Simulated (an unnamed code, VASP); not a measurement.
CsBr in VASP and in the unnamed code

INCAR

```
SYSTEM = CsBr
PREC = Accurate ; ENCUT = 500
EDIFF = 1E-6 ; ISMEAR = -1
SIGMA = 0.05 ; LREAL = .FALSE.
LASPH = .TRUE. ; NELM = 120
ALGO = Normal ; ISIF = 2
LWAVE = .FALSE. ; LCHARG = .FALSE.
GGA = PS ; NBANDS = 15
GGA_COMPAT = .FALSE.
```

The input KPOINTS:

```
regular mesh
0
G
  6 6 6
  0 0 0
```

File POSCAR:

```
CsBr
1.0
    4.3256222200      0.0000000000      0.0000000000
    0.0000000000      4.3256222200      0.0000000000
    0.0000000000      0.0000000000      4.3256222200
Cs Br
1 1
Direct
    0.0000000000      0.0000000000      0.0000000000
    0.5000000000      0.5000000000      0.5000000000
```

Contents of input.yaml:

```yaml
crystal:
  lattice:
    - [4.32562222, 0.0, 0.0]
    - [0.0, 4.32562222, 0.0]
    - [0.0, 0.0, 4.32562222]
  atoms:
    - { symbol: Cs, position: [0.0, 0.0, 0.0] }
    - { symbol: Br, position: [0.5, 0.5, 0.5] }
kpoints:
  mp_grid: { grid: [6, 6, 6] }
scf:
  occupations: { method: fermi_dirac, width: 0.05 }
hamiltonian:
  xc: pbesol
  pseudopotentials: { kind: all_electron, lapw: { basis_error: 0.001 } }
output:
  forces: true
  stress: true
  eigenvalues: true
  populations: true
```

Alike in both runs: task single point; functional PBEsol; k mesh 6 × 6 × 6; occupations fermi-dirac, width 0.05 eV; no spin polarisation.

|  | VASP | unnamed code |
| --- | --- | --- |
| version | VASP 6.6.1 | unnamed code |
| potentials or method | VASP PAW PBE potentials, release 64 (Cs_sv, Br), cutoff 500 eV | all-electron LAPW, scalar-relativistic |

|  | VASP | unnamed code | unnamed code less VASP |
| --- | --- | --- | --- |
| gap on the k mesh at the Fermi level (eV) | 4.22 | 4.23 | +0.013 |
| least direct gap on the mesh (eV) | 4.23 | 4.24 | +0.009 |
| pressure (GPa) | -0.7 | -0.8 | -0.05 |

VASP's potentials were made for PBE, not for PBEsol. The unnamed code ran all-electron here, and VASP with PAW potentials.

Neither program's run includes spin-orbit coupling.

How long it took:

- unnamed code: 7.9 s of wall time on 1 thread of an Arm Neoverse N1, started by `dft run input.yaml --threads 1 --pin off --max-ram 3072MiB --backend cpu --events-out ev --progress --plain --runs-dir out`.

Each time is that of a single run on a host shared with other jobs, which can slow it. A run may also have computed things that aren't shown. The unnamed code was a development build. These times show the scale of the cost.
